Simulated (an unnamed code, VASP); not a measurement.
**One calculation of Sb, two programs**

```xyz
4
Lattice="3.2716 0.0000 0.0000 -1.6358 2.8333 0.0000 0.0000 0.0000 11.0782" Properties=species:S:1:pos:R:3 pbc="T T T"
Sb    1.6358    2.8333   11.0782
Sb    1.6358    2.8333    5.5391
Sb    0.0000    1.8889    2.7696
Sb    1.6358    0.9444    8.3087
```

Alike in both runs: task single point; functional LDA; k mesh 13 × 13 × 4; occupations fermi-dirac, width 0.1 eV; no spin polarisation.

|  | VASP | unnamed code |
| --- | --- | --- |
| version | VASP 6.6.1 | unnamed code |
| potentials or method | VASP PAW LDA potentials, release 64 (Sb), cutoff 520 eV | plane waves (420 eV) with PAW, scalar-relativistic |
| valence electrons in the cell | 20 | 60 |

The unnamed code gave:

- pressure (GPa): 0.2
- traceless stress, the component that is largest in VASP (GPa): -0.34

Q: Estimate VASP's values.

A: Pressure (GPa): 0.3; traceless stress, the component that is largest in VASP (GPa): -0.36.

LDA's correlation is that of Perdew and Zunger in VASP and of Perdew and Wang (1992) in the unnamed code. VASP's potentials hold 20 valence electrons a cell and the unnamed code's 60, so a difference there can come from the potentials and not from the codes.

Neither program's run includes spin-orbit coupling.

Run times:

- unnamed code: 8.4 s of wall time on 2 threads of an Arm Neoverse V1, started by `dft run input.yaml --threads 2 --pin off --max-ram 5120MiB --backend cpu --events-out ev --progress --plain --runs-dir out`.

Each time is that of a single run on a shared host, so it is rough. A time includes anything else that the run computed. The unnamed code was a development build. These times show the scale of the cost.
